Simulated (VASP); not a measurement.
A run of VASP 6.6.1 is set up as follows.

File INCAR:

```
SYSTEM = TaS2
ALGO = Normal ; DIPOL = 0.5 0.5 0.428
EDIFF = 1E-6 ; ENCUT = 400
GGA = PE ; GGA_COMPAT = .False.
IDIPOL = 3 ; ISIF = 2
ISMEAR = 0 ; IVDW = 13
LASPH = .True. ; LCHARG = .False.
LDIPOL = .True. ; LREAL = .False.
LWAVE = .False. ; NBANDS = 18
NELM = 120 ; NELMDL = -8
PREC = Accurate ; SIGMA = 0.04
```

The input KPOINTS:

```
k-points
0
Gamma
  12 12 1
  0 0 0
```

POSCAR

```
TaS2
1.0
    3.2593666349      0.0000000000      0.0000000000
   -1.6296833174      2.8226943061      0.0000000000
    0.0000000000      0.0000000000     21.3200000000
S Ta
2 1
Direct
    0.6666666667      0.3333333333      0.3532458965
    0.6666666667      0.3333333333      0.5017606090
    0.3333333333      0.6666666667      0.4275790519
```

Potentials or basis: VASP PAW PBE potentials, release 64 (S, Ta_pv).

Command:

```sh
$ cat potpaw_PBE.64/S/POTCAR potpaw_PBE.64/Ta_pv/POTCAR > POTCAR
$ mpirun -np 1 vasp_std > vasp.out
```

(1) Estimate the largest force.

(2) What does it give for the band gap on the k mesh?

Results:

(1) 0.040 eV/Å.

(2) zero (an odd number of electrons rules out a gap without spin polarisation).

Caveat: spin-orbit coupling is left out, which moves the levels of the heavy elements; an odd number of electrons without spin polarisation forces a metal; a magnetic or distorted state may lie lower.

Timing: the PBE+D4 single point behind this (3 atoms in its input) needed 92 s of wall time on one MPI rank of Intel Xeon 8481C. The host was shared with other jobs.
